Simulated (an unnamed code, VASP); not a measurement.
**KPd in VASP and in the unnamed code**

The input INCAR:

```
PREC = Accurate ; ENCUT = 600
EDIFF = 1E-6 ; ISMEAR = 0
SIGMA = 0.1 ; LREAL = False
LASPH = True ; NELM = 80
ALGO = Normal ; ISIF = 3
LWAVE = False ; LCHARG = False
GGA = PE ; IBRION = 2
NSW = 90 ; EDIFFG = -0.04
```

The input KPOINTS:

```
regular mesh
0
Gamma
  4 4 4
```

Contents of POSCAR:

```
KPd
1.0
    2.2388409257     -5.6805996138      0.0000000000
    2.2388409257      5.6805996138      0.0000000000
    0.0000000000      0.0000000000      4.3362930908
K Pd
2 2
Direct
    0.8620000000      0.1380000000      0.7500000000
    0.1380000000      0.8620000000      0.2500000000
    0.5830000000      0.4170000000      0.7500000000
    0.4170000000      0.5830000000      0.2500000000
```

Input for the unnamed code:

```yaml
crystal:
  lattice:
    - [2.2388409257, -5.6805996138, 0.0]
    - [2.2388409257, 5.6805996138, 0.0]
    - [0.0, 0.0, 4.3362930908]
  atoms:
    - { symbol: K, position: [0.862, 0.138, 0.75] }
    - { symbol: K, position: [0.138, 0.862, 0.25] }
    - { symbol: Pd, position: [0.583, 0.417, 0.75] }
    - { symbol: Pd, position: [0.417, 0.583, 0.25] }
basis:
  ecutwfc: 420
kpoints:
  mp_grid: { grid: [4, 4, 4] }
hamiltonian:
  xc: pbe
scf:
  occupations: { method: gaussian, width: 0.1 }
  lower_state_search: "off"
output:
  forces: true
  stress: true
  eigenvalues: true
relax:
  adjacent_minimum: "off"
  f_tol: 0.04
  max_steps: 70
  cell: { stress_tol: 0.4 }
```

Alike in both runs: task relaxation of cell and atoms; functional PBE; k mesh 4 × 4 × 4; occupations gaussian, width 0.1 eV; no spin polarisation.

|  | VASP | unnamed code |
| --- | --- | --- |
| version | VASP 6.6.1 | unnamed code |
| potentials or method | VASP PAW PBE potentials, release 64 (K_sv, Pd), cutoff 600 eV | scalar-relativistic, plane waves, PAW |
| valence electrons in the cell | 38 | 54 |

```csv
,VASP,unnamed code,unnamed code less VASP
"gap on the k mesh at the Fermi level, each at its own relaxed structure (eV)",none,none,-
relaxed volume (Å³/atom),32.67,32.26,-0.414
relaxed length of the cell vector where the two differ most in proportion (Å),4.659,4.675,+0.0166
```

A gap of «none» marks a metal or a gap that the smearing closes. VASP's potentials hold 38 valence electrons a cell and the unnamed code's 54, so a difference there can come from the potentials and not from the codes.

The k mesh is coarse, so the values compare programs but aren't converged. Noted on VASP's run: the volume moved by over 15 %.

Cost of the runs:

|  | VASP | unnamed code |
| --- | --- | --- |
| wall time | not given | 40 s |
| run on | 1 core | 1 thread |
| processor | virtual AMD Turin | Arm Neoverse V1 |
| launch command | `mpirun -np 1 vasp_std > vasp.out` | `dft run input.yaml --threads 1 --pin off --max-ram 2560MiB --backend cpu --events-out ev --progress --plain --runs-dir out` |

Each time is that of a single run on a host shared with other jobs, which can slow it. The unnamed code's time covers its whole relaxation, of 7 steps. The unnamed code was a development build.
